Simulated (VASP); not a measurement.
**AlIn26As27 (a cell with a defect): single point with PBE**

AlIn26As27 (a cell with a defect):

```
Al In As
1.0
     0.00000    9.08700    9.08700
     9.08700    0.00000    9.08700
     9.08700    9.08700    0.00000
Al In As
1 26 27
Direct
  0.00000 0.00000 0.00000
  0.00027 0.00027 0.33068
  0.00027 0.00027 0.66878
  0.00027 0.33068 0.00027
  0.00067 0.33311 0.33311
  0.00027 0.33068 0.66878
  0.00027 0.66878 0.00027
  0.00027 0.66878 0.33068
  0.00001 0.66666 0.66666
  0.33068 0.00027 0.00027
  0.33311 0.00067 0.33311
  0.33068 0.00027 0.66878
  0.33311 0.33311 0.00067
  0.33311 0.33311 0.33311
  0.33344 0.33344 0.66656
  0.33068 0.66878 0.00027
  0.33344 0.66656 0.33344
  0.33344 0.66656 0.66656
  0.66878 0.00027 0.00027
  0.66878 0.00027 0.33068
  0.66666 0.00001 0.66666
  0.66878 0.33068 0.00027
  0.66656 0.33344 0.33344
  0.66656 0.33344 0.66656
  0.66666 0.66666 0.00001
  0.66656 0.66656 0.33344
  0.66666 0.66666 0.66666
  0.07879 0.07879 0.07879
  0.08275 0.08275 0.41725
  0.07879 0.07879 0.76362
  0.08275 0.41725 0.08275
  0.08275 0.41725 0.41725
  0.08337 0.41648 0.75007
  0.07879 0.76362 0.07879
  0.08337 0.75007 0.41648
  0.08337 0.75007 0.75007
  0.41725 0.08275 0.08275
  0.41725 0.08275 0.41725
  0.41648 0.08337 0.75007
  0.41725 0.41725 0.08275
  0.41654 0.41654 0.41654
  0.41654 0.41654 0.75037
  0.41648 0.75007 0.08337
  0.41654 0.75037 0.41654
  0.41648 0.75007 0.75007
  0.76362 0.07879 0.07879
  0.75007 0.08337 0.41648
  0.75007 0.08337 0.75007
  0.75007 0.41648 0.08337
  0.75037 0.41654 0.41654
  0.75007 0.41648 0.75007
  0.75007 0.75007 0.08337
  0.75007 0.75007 0.41648
  0.75000 0.75000 0.75000
```

```json
{"Program": "VASP 6.6.1", "Task": "single point", "Functional": "PBE", "Potentials or basis": "VASP PAW PBE potentials, release 64 (Al, In_d, As)", "Cutoff": "520 eV", "k mesh": "2 × 2 × 2", "Occupations": "fermi-dirac, width 0.01 eV", "Spin": "no spin polarisation"}
```

```json
{
  "Pressure": "3.2 GPa",
  "Largest force": "0.018 eV/Å",
  "Band gap on the k mesh": "zero (filled and empty bands touch)"
}
```

Forces in eV/Å, atoms in the order of the input:
```
Al   0.000  0.000  0.000
In  -0.013 -0.013  0.001
In   0.013  0.013  0.001
In  -0.013  0.001 -0.013
In   0.007 -0.007 -0.007
In  -0.001  0.013 -0.013
In   0.013  0.001  0.013
In  -0.001 -0.013  0.013
In   0.001 -0.001 -0.001
In   0.001 -0.013 -0.013
In  -0.007  0.007 -0.007
In   0.013 -0.001 -0.013
In  -0.007 -0.007  0.007
In   0.007  0.007  0.007
In   0.000  0.000 -0.015
In   0.013 -0.013 -0.001
In   0.000 -0.015  0.000
In   0.015  0.000  0.000
In   0.001  0.013  0.013
In  -0.013 -0.001  0.013
In  -0.001  0.001 -0.001
In  -0.013  0.013 -0.001
In  -0.015  0.000  0.000
In   0.000  0.015  0.000
In  -0.001 -0.001  0.001
In   0.000  0.000  0.015
In   0.001  0.001  0.001
As   0.002  0.002  0.002
As   0.000  0.000  0.013
As  -0.002 -0.002  0.002
As   0.000  0.013  0.000
As  -0.013  0.000  0.000
As  -0.006  0.006 -0.003
As  -0.002  0.002 -0.002
As  -0.006 -0.003  0.006
As   0.003  0.006  0.006
As   0.013  0.000  0.000
As   0.000 -0.013  0.000
As   0.006 -0.006 -0.003
As   0.000  0.000 -0.013
As  -0.007 -0.007 -0.007
As   0.007  0.007 -0.007
As   0.006 -0.003 -0.006
As   0.007 -0.007  0.007
As   0.003 -0.006 -0.006
As   0.002 -0.002 -0.002
As  -0.003 -0.006  0.006
As   0.006  0.003  0.006
As  -0.003  0.006 -0.006
As  -0.007  0.007  0.007
As  -0.006  0.003 -0.006
As   0.006  0.006  0.003
As  -0.006 -0.006  0.003
As   0.000  0.000  0.000
```

Levels at points of the mesh, in eV from the Fermi level:
```
           k point  band 236  band 237  band 238  band 239  band 240  band 241
(0.00, 0.00, 0.00)     -0.20     -0.01     -0.01     -0.01      1.05      1.05
(0.50, 0.00, 0.00)     -0.34     -0.28     -0.28      0.95      1.23      1.26
(0.50, 0.50, 0.00)     -0.46     -0.46     -0.39      1.53      2.00      2.01
```

Run time: 3.6 min on 1 × NVIDIA H100 80GB with 1 thread of AMD EPYC 7R13 Processor (Zen 3) (shared host), peak memory 2.6 GiB.

Caveat: spin-orbit coupling is left out, which moves the levels of the heavy elements.
